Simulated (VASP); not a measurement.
# Ti (Cmcm) in VASP: further runs

Runs on Ti. Level: r2SCAN. Tasks: single point.

Program: VASP 6.6.1. These are calculated values, not measurements. Logs are shortened: lines on timing, memory, paths and dates and some standing lists are left out, and cuts for length are marked.

## Step 1: The cell of the first run

Symmetry: Cmcm, No. 63, orthorhombic system. Conventional cell: a = 3.097 Å, b = 5.084 Å, c = 4.801 Å, α = 90.00°, β = 90.00°, γ = 90.00°. Ti (site symmetry m2m) has 12 Ti at 2.94 to 3.10 Å within 3.9 Å.

## Step 2: Single point, r2SCAN (normal strain along x +0.0550, normal strain along z +0.0350)

Input file POSCAR:

```
Ti
1.0
    3.0965177982      0.0000000000      0.0000000000
   -1.5482588991      2.5418607360      0.0000000000
    0.0000000000      0.0000000000      4.8007632232
Ti
2
Direct
    0.3333333333      0.6666666667      0.2500000000
    0.6666666667      0.3333333333      0.7500000000
```

Input file INCAR.step1:

```
  ALGO = Normal
  EDIFF = 1E-4
  ENCUT = 520
  GGA = PE
  ISMEAR = 1
  LASPH = True
  LCHARG = False
  LREAL = False
  LWAVE = True
  NBANDS = 19
  NELM = 100
  PREC = Accurate
  SIGMA = 0.05
```

Input file INCAR.step2:

```
  ALGO = Normal
  EDIFF = 1E-7
  ENCUT = 520
  ISIF = 2
  ISMEAR = 1
  ISTART = 1
  LASPH = True
  LCHARG = True
  LELF = True
  LMIXTAU = True
  LREAL = False
  LVHAR = True
  LWAVE = False
  METAGGA = R2SCAN
  NBANDS = 19
  NELM = 100
  PREC = Accurate
  SIGMA = 0.05
```

Input file KPOINTS:

```
k-points
0
Gamma
  18 18 10
```

Potentials or basis: VASP PAW PBE potentials, release 64 (Ti_sv).

Run with:

```bash
$ cat potpaw_PBE.64/Ti_sv/POTCAR > POTCAR
$ cp INCAR.step1 INCAR
$ mpirun -np 1 vasp_std > vasp.out
$ cp INCAR.step2 INCAR
$ mpirun -np 1 vasp_std > vasp.out
```

OUTCAR:

```text
EDIFF = 1E-7
   ENCUT = 520
   ISIF = 2
   ISMEAR = 1
   ISTART = 1
   LASPH = True
   LREAL = False
   METAGGA = R2SCAN
   NELM = 100
   PREC = Accurate

 ion  position               nearest neighbor table
   1  0.333  0.667  0.250-
   2  0.667  0.333  0.750-

  Warning from LATTYP: Monoclinic adjustment (A1->A3, A2->A1, A3->A2)!
  LATTYP: Found a base centered orthorhombic cell.
 ALAT       =     3.0965177982
 B/A-ratio  =     1.6417543200
 C/A-ratio  =     1.5503748197

  Lattice vectors:

 A1 = (   1.5482588991,  -2.5418607360,   0.0000000000)
 A2 = (   1.5482588991,   2.5418607360,   0.0000000000)
 A3 = (   0.0000000000,   0.0000000000,   4.8007632232)

Analysis of symmetry for initial positions (statically):
=====================================================================
 Subroutine PRICEL returns:
 Original cell was already a primitive cell.

 Routine SETGRP: Setting up the symmetry group for a
 base centered orthorhombic supercell.

 Subroutine GETGRP returns: Found  8 space group operations
 (whereof  4 operations were pure point group operations)
 out of a pool of  8 trial point group operations.

The static configuration has the point symmetry C_2h.
 The point group associated with its full space group is D_2h.

Analysis of symmetry for dynamics (positions and initial velocities):
=====================================================================
 Subroutine PRICEL returns:
 Original cell was already a primitive cell.

 Routine SETGRP: Setting up the symmetry group for a
 base centered orthorhombic supercell.

 Subroutine GETGRP returns: Found  8 space group operations
 (whereof  4 operations were pure point group operations)
 out of a pool of  8 trial point group operations.

The dynamic configuration has the point symmetry C_2h.
 The point group associated with its full space group is D_2h.

 Subroutine INISYM returns: Found  8 space group operations
 (whereof  4 operations are pure point group operations),
 and found     1 'primitive' translations

----------------------------------------------------------------------------------------

                                     Primitive cell

  volume of cell :      37.7864

  direct lattice vectors                    reciprocal lattice vectors
     3.096517798  0.000000000  0.000000000     0.322943405  0.196706292  0.000000000
    -1.548258899  2.541860736  0.000000000     0.000000000  0.393412584  0.000000000
     0.000000000  0.000000000  4.800763223     0.000000000  0.000000000  0.208300213

  length of vectors
     3.096517798  2.976266389  4.800763223     0.378134642  0.393412584  0.208300213

  position of ions in fractional coordinates (direct lattice)
     0.333333333  0.666666667  0.250000000
     0.666666667  0.333333333  0.750000000

  ion indices of the primitive-cell ions
   primitive index   ion index
                 1           1
                 2           2

----------------------------------------------------------------------------------------

 KPOINTS: k-points

Automatic generation of k-mesh.
 Grid dimensions read from file:
 generate k-points for:   18   18   10

 Generating k-lattice:

  Cartesian coordinates                     Fractional coordinates (reciprocal lattice)
     0.017941300  0.010928127  0.000000000     0.055555556  0.000000000  0.000000000
     0.000000000  0.021856255  0.000000000     0.000000000  0.055555556  0.000000000
     0.000000000  0.000000000  0.020830021     0.000000000  0.000000000  0.100000000

  Length of vectors
     0.021007480  0.021856255  0.020830021

  Shift w.r.t. Gamma in fractional coordinates (k-lattice)
     0.000000000  0.000000000  0.000000000

 Subroutine IBZKPT returns following result:
 ===========================================

 Found    546 irreducible k-points:

 Following reciprocal coordinates:
            Coordinates               Weight
  0.000000  0.000000  0.000000      1.000000
  0.055556  0.000000  0.000000      4.000000
  0.111111  0.000000  0.000000      4.000000
  0.166667  0.000000  0.000000      4.000000
  0.222222  0.000000  0.000000      4.000000
  0.277778 -0.000000  0.000000      4.000000
[... 16 lines left out ...]
 -0.333333  0.055556  0.000000      4.000000
 -0.277778  0.055556  0.000000      4.000000
 [... further k-points ...]
   k-points           NKPTS =    546   k-points in BZ     NKDIM =    546   number of bands    NBANDS=     19
   number of dos      NEDOS =    301   number of ions     NIONS =      2
   total plane-waves  NPLWV =  20736
   dimension x,y,z NGX =    24 NGY =   24 NGZ =   36
   dimension x,y,z NGXF=    48 NGYF=   48 NGZF=   72
   ions per type =               2
   NGX,Y,Z   is equivalent  to a cutoff of  12.89, 13.41, 12.47 a.u.
   NGXF,Y,Z  is equivalent  to a cutoff of  25.77, 26.81, 24.93 a.u.
 SYSTEM =  unknown system
   PREC   = accura    normal or accurate (medium, high low for compatibility)
   ISTART =      1    job   : 0-new  1-cont  2-samecut
[... 38 lines left out ...]
 non-spin polarized calculation
 Methfessel and Paxton  Order N= 1 SIGMA  =   0.05
  energy-cutoff  :      520.00
  volume of cell :       37.79
 maximum number of plane-waves:      1039
   NGX = 11   NGY = 11   NGZ = 17

 number of electron      23.9999992 magnetization

 Free energy of the ion-electron system (eV)
  ---------------------------------------------------
  ext. energy  EPLUGINS =         0.00000000
  ---------------------------------------------------
  free energy    TOTEN  =       -25.79360289 eV

  energy without entropy =      -25.79348571  energy(sigma->0) =      -25.79356383

 E-fermi :   7.5286     XC(G=0): -11.9715

 val. band max:        7.5253690399   @ k =   0.0556   0.1667   0.1000
 cond. band min:       7.5290714592   @ k =   0.2778   0.3333   0.2000
 fundamental gap:      0.0037024193
 Fermi energy:         7.5286129151

 k-point     1 :       0.0000    0.0000    0.0000
  band No.  band energies     occupation
      1     -51.8748      2.00000
      2     -51.7751      2.00000
      3     -27.3395      2.00000
      4     -26.8392      2.00000
      5     -26.8055      2.00000
      6     -26.7858      2.00000
[... 11 lines left out ...]
     18       9.2763      0.00000
     19      10.5270      0.00000

 k-point     2 :       0.0556    0.0000    0.0000
  band No.  band energies     occupation
      1     -51.8726      2.00000
      2     -51.7742      2.00000
      3     -27.3343      2.00000
      4     -26.8474      2.00000
      5     -26.8117      2.00000
      6     -26.7879      2.00000
[... 11 lines left out ...]
     18       9.2229      0.00000
     19      10.6212      0.00000

 k-point     3 :       0.1111    0.0000    0.0000
  band No.  band energies     occupation
      1     -51.8662      2.00000
      2     -51.7717      2.00000
      3     -27.3191      2.00000
      4     -26.8746      2.00000
      5     -26.8254      2.00000
      6     -26.7987      2.00000
[... 11 lines left out ...]
     18       9.1896      0.00000
     19      10.6898      0.00000

 k-point     4 :       0.1667    0.0000    0.0000
  band No.  band energies     occupation
      1     -51.8564      2.00000
      2     -51.7681      2.00000
      3     -27.2949      2.00000
      4     -26.9211      2.00000
      5     -26.8467      2.00000
      6     -26.8400      2.00000
[... 11 lines left out ...]
     18       9.3726      0.00000
     19      10.7607      0.00000

 k-point     5 :       0.2222    0.0000    0.0000
  band No.  band energies     occupation
      1     -51.8439      2.00000
      2     -51.7640      2.00000
      3     -27.2632      2.00000
      4     -26.9802      2.00000
      5     -26.9046      2.00000
      6     -26.8572      2.00000
[... 11 lines left out ...]
     18       9.6340      0.00000
     19      10.8276      0.00000
[... 334 lines left out ...]
      2     -51.7558      2.00000
      3     -27.1656      2.00000
      4     -27.1338      2.00000
      5     -27.0778      2.00000
      6     -26.9148      2.00000
[... 11 lines left out ...]
     18      10.8774      0.00000
     19      10.9374      0.00000

 k-point    22 :      -0.3889    0.0556    0.0000
  band No.  band energies     occupation
      1     -51.8097      2.00000
      2     -51.7567      2.00000
      3     -27.1677      2.00000
      4     -27.1229      2.00000
      5     -27.0387      2.00000
      6     -26.9049      2.00000
[... 11 lines left out ...]
     18      10.5243      0.00000
     19      10.9172      0.00000

 k-point    23 :      -0.3333    0.0556    0.0000
  band No.  band energies     occupation
      1     -51.8230      2.00000
      2     -51.7589      2.00000
      3     -27.2061      2.00000
      4     -27.0669      2.00000
      5     -26.9886      2.00000
      6     -26.8896      2.00000
[... 11 lines left out ...]
     18      10.2003      0.00000
     19      10.8861      0.00000

 k-point    24 :      -0.2778    0.0556    0.0000
  band No.  band energies     occupation
      1     -51.8369      2.00000
      2     -51.7623      2.00000
      3     -27.2440      2.00000
      4     -27.0047      2.00000
      5     -26.9345      2.00000
      6     -26.8691      2.00000
[... 11 lines left out ...]
     18       9.8851      0.00000
     19      10.8437      0.00000

 [... further k-points ...]
[... 5 lines left out ...]
  --------------------------------------------------------------------------------------
  -------------------------------------------------------------------------------------
  Total       -2.7203028     -1.1126553     -2.1433499      0.0000000      0.0000000      0.0000000
  in kB     -115.3432560    -47.1775752    -90.8799393      0.0000000      0.0000000      0.0000000
  external PRESSURE =     -84.4669235 kB  Pullay stress =       0.0000000 kB

 VOLUME and BASIS-vectors are now :
 -----------------------------------------------------------------------------
  energy-cutoff  :      520.00
  volume of cell :       37.79
      direct lattice vectors                 reciprocal lattice vectors
     3.096517798  0.000000000  0.000000000     0.322943405  0.196706292  0.000000000
    -1.548258899  2.541860736  0.000000000     0.000000000  0.393412584  0.000000000
     0.000000000  0.000000000  4.800763223     0.000000000  0.000000000  0.208300213

 POSITION                                       TOTAL-FORCE (eV/Angst)
 -----------------------------------------------------------------------------------
     -0.00000      1.69457      1.20019        -0.000000     -0.159004     -0.000000
      1.54826      0.84729      3.60057         0.000000      0.159004      0.000000
 -----------------------------------------------------------------------------------
    total drift:                               -0.000000      0.000000     -0.000000

  FREE ENERGIE OF THE ION-ELECTRON SYSTEM (eV)
  ---------------------------------------------------
  free  energy   TOTEN  =       -25.7936028937 eV

  energy  without entropy=      -25.7934857134  energy(sigma->0) =      -25.79356383
```

It took 12 min on 1 thread of Intel Xeon Platinum 8559C (Emerald Rapids), shared host; peak memory 0.41 GiB.

Results:

- Free energy: -25.7936 eV
- Pressure: -8.4 GPa
- Largest force: 0.159 eV/Å
- Band gap on the k mesh: zero (bands 12 and 13 overlap by 0.96 eV)

Forces in eV/Å, atoms in the order of the input:
```
Ti   0.000 -0.159  0.000
Ti   0.000  0.159  0.000
```

Caveat: the cell differs from its parent crystal (normal strain along x +0.0550, normal strain along z +0.0350); the stress differs along the axes, from -12 to -5 GPa; the PAW data sets were made with another functional, which shifts forces and pressure a little.

## Step 3: Single point, r2SCAN (normal strain along x -0.0550, normal strain along z +0.0350)

Input file POSCAR:

```
Ti
1.0
    2.7736581226      0.0000000000      0.0000000000
   -1.3868290613      2.5418607360      0.0000000000
    0.0000000000      0.0000000000      4.8007632232
Ti
2
Direct
    0.3333333333      0.6666666667      0.2500000000
    0.6666666667      0.3333333333      0.7500000000
```

Input file INCAR.step1:

```
ALGO = Normal
EDIFF = 1E-4
ENCUT = 520
GGA = PE
ISMEAR = 1
LASPH = True
LCHARG = False
LREAL = False
LWAVE = True
NBANDS = 19
NELM = 60
PREC = Accurate
SIGMA = 0.05
```

Input file INCAR.step2:

```
ALGO = Normal
EDIFF = 1E-7
ENCUT = 520
ISIF = 2
ISMEAR = 1
ISTART = 1
LASPH = True
LCHARG = False
LMIXTAU = True
LREAL = False
LWAVE = False
METAGGA = R2SCAN
NBANDS = 19
NELM = 60
PREC = Accurate
SIGMA = 0.05
```

KPOINTS is that of step 2.

Potentials or basis: VASP PAW PBE potentials, release 64 (Ti_sv).

Run with:

```bash
$ cat potpaw_PBE.64/Ti_sv/POTCAR > POTCAR
$ cp INCAR.step1 INCAR
$ mpirun -np 1 vasp_std > vasp.out
$ cp INCAR.step2 INCAR
$ mpirun -np 1 vasp_std > vasp.out
```

Run time: 18 min. Hardware: 1 thread of Intel Xeon Platinum 8259CL at 2.50GHz (Skylake/Cascade Lake), shared host; peak memory 0.39 GiB.

Results (log left out):

```
Free energy            : -25.8280 eV
Pressure               : 3.2 GPa
Largest force          : 0.137 eV/Å
Band gap on the k mesh : zero (bands 12 and 13 overlap by 0.99 eV)
```

Forces on the atoms (eV/Å):
```
Ti   0.000  0.137  0.000
Ti   0.000 -0.137  0.000
```

Stress tensor (GPa, compression positive):
```
10.73  0.00  0.00
 0.00  1.05  0.00
 0.00  0.00 -2.09
```

Levels at points of the mesh, in eV from the Fermi level:
| k point | band 9 | band 10 | band 11 | band 12 | band 13 | band 14 | band 15 | band 16 |
| --- | --- | --- | --- | --- | --- | --- | --- | --- |
| (0.00, 0.00, 0.00) | -6.66 | -2.95 | 0.06 | 0.58 | 0.59 | 1.07 | 1.37 | 1.77 |
| (0.50, 0.00, 0.00) | -2.45 | -2.34 | -2.07 | -0.39 | 0.44 | 0.89 | 1.21 | 3.80 |
| (0.00, 0.50, 0.00) | -2.53 | -2.28 | -2.08 | -0.82 | 0.42 | 0.83 | 1.27 | 3.83 |
| (0.00, 0.00, 0.50) | -4.83 | -4.83 | -0.19 | -0.19 | 0.61 | 0.61 | 1.32 | 1.32 |
| (0.50, 0.00, 0.50) | -2.73 | -2.73 | -1.00 | -1.00 | 1.56 | 1.56 | 2.05 | 2.05 |
| (0.00, 0.50, 0.50) | -2.77 | -2.77 | -1.06 | -1.06 | 1.11 | 1.11 | 2.39 | 2.39 |

Caveat: the cell differs from its parent crystal (normal strain along x -0.0550, normal strain along z +0.0350); the stress differs along the axes, from -2 to 11 GPa; the PAW data sets were made with another functional, which shifts forces and pressure a little.

## Step 4: Single point, r2SCAN (normal strain along x +0.0550, normal strain along z -0.0700)

Input file POSCAR:

```
Ti
1.0
    3.0965177982      0.0000000000      0.0000000000
   -1.5482588991      2.5418607360      0.0000000000
    0.0000000000      0.0000000000      4.3137292730
Ti
2
Direct
    0.3333333333      0.6666666667      0.2500000000
    0.6666666667      0.3333333333      0.7500000000
```

Input file INCAR.step1:

```
PREC     = Accurate       # precision mode
ENCUT    = 520            # plane-wave cutoff, eV
ISMEAR   = 1              # smearing method
SIGMA    = 0.05           # smearing width, eV
LREAL    = F              # projectors in reciprocal space
LASPH    = T              # aspherical terms in the spheres
NELM     = 80             # most SCF steps
NBANDS   = 19             # bands
GGA      = PE             # functional
ALGO     = Normal         # electronic algorithm
EDIFF    = 1E-4           # SCF threshold, eV
LWAVE    = T              # write WAVECAR
LCHARG   = F              # write CHGCAR
```

Input file INCAR.step2:

```
PREC     = Accurate       # precision mode
ENCUT    = 520            # plane-wave cutoff, eV
EDIFF    = 1E-6           # SCF threshold, eV
ISMEAR   = 1              # smearing method
SIGMA    = 0.05           # smearing width, eV
LREAL    = F              # projectors in reciprocal space
LASPH    = T              # aspherical terms in the spheres
NELM     = 80             # most SCF steps
ALGO     = Normal         # electronic algorithm
ISIF     = 2              # what is computed and relaxed
LWAVE    = F              # write WAVECAR
LCHARG   = F              # write CHGCAR
METAGGA  = R2SCAN         # meta-GGA
LMIXTAU  = T            
NBANDS   = 19             # bands
ISTART   = 1
```

Input file KPOINTS:

```
regular mesh
0
Gamma
  18 18 10
```

Run with:

```bash
$ cat potpaw_PBE.64/Ti_sv/POTCAR > POTCAR
$ cp INCAR.step1 INCAR
$ mpirun -np 1 vasp_std > vasp.out
$ cp INCAR.step2 INCAR
$ mpirun -np 1 vasp_std > vasp.out
```

Run time: 13 min. Hardware: 1 thread of Intel Xeon Platinum 8259CL at 2.50GHz (Skylake/Cascade Lake), shared host; peak memory 0.38 GiB.

It converged, with:

| Item | Value |
| --- | --- |
| Free energy | -25.7969 eV |
| Pressure | 2.8 GPa |
| Largest force | 0.268 eV/Å |
| Band gap on the k mesh | zero (bands 12 and 13 overlap by 1.46 eV) |

Forces in eV/Å, atoms in the order of the input:
```
Ti   0.000 -0.268  0.000
Ti   0.000  0.268  0.000
```

Stress tensor (GPa, compression positive):
```
-2.94  0.00  0.00
 0.00  1.76  0.00
 0.00  0.00  9.61
```

Levels at points of the mesh, in eV from the Fermi level:
```csv
k point,band 9,band 10,band 11,band 12,band 13,band 14,band 15,band 16
"(0.00, 0.00, 0.00)",-6.65,-2.93,0.37,1.08,1.20,1.29,1.41,1.64
"(0.50, 0.00, 0.00)",-2.69,-2.44,-1.81,-1.30,0.24,1.13,1.65,3.21
"(0.00, 0.50, 0.00)",-2.61,-2.49,-1.84,-0.95,-0.13,1.24,1.98,3.34
"(0.00, 0.00, 0.50)",-4.43,-4.43,0.16,0.16,0.51,0.51,0.73,0.73
"(0.50, 0.00, 0.50)",-2.72,-2.72,-0.71,-0.71,1.18,1.18,1.73,1.73
"(0.00, 0.50, 0.50)",-2.66,-2.66,-0.65,-0.65,1.44,1.44,1.50,1.50
```

Caveat: the cell differs from its parent crystal (normal strain along x +0.0550, normal strain along z -0.0700); the stress differs along the axes, from -3 to 10 GPa; the PAW data sets were made with another functional, which shifts forces and pressure a little.

## Step 5: Overview

| cell | gap on the mesh (eV) | pressure (GPa) | largest force (eV/Å) |
| --- | --- | --- | --- |
| a = 3.097, b = 2.976, c = 4.801 Å, angles 90.0, 90.0, 121.3°, 2 atoms | none | -8.4 | 0.16 |
| a = 2.774, b = 2.896, c = 4.801 Å, angles 90.0, 90.0, 118.6°, 2 atoms | none | 3.2 | 0.14 |
| a = 3.097, b = 2.976, c = 4.314 Å, angles 90.0, 90.0, 121.3°, 2 atoms | none | 2.8 | 0.27 |

Alike in all rows: task single point; level r2SCAN; potentials or basis VASP PAW PBE potentials, release 64 (Ti_sv); no spin polarisation; k mesh 18 × 18 × 10; cutoff (eV) 520; smearing methfessel-paxton 0.05 eV.

Caveats: the PAW data sets were made with another functional, which shifts forces and pressure a little; the stress differs along the axes, from -12 to -5 GPa (at least some runs); the stress differs along the axes, from -2 to 11 GPa (at least some runs); the stress differs along the axes, from -3 to 10 GPa (at least some runs).

Total energies depend on the potentials used, so only differences within one code and one set of settings carry meaning.
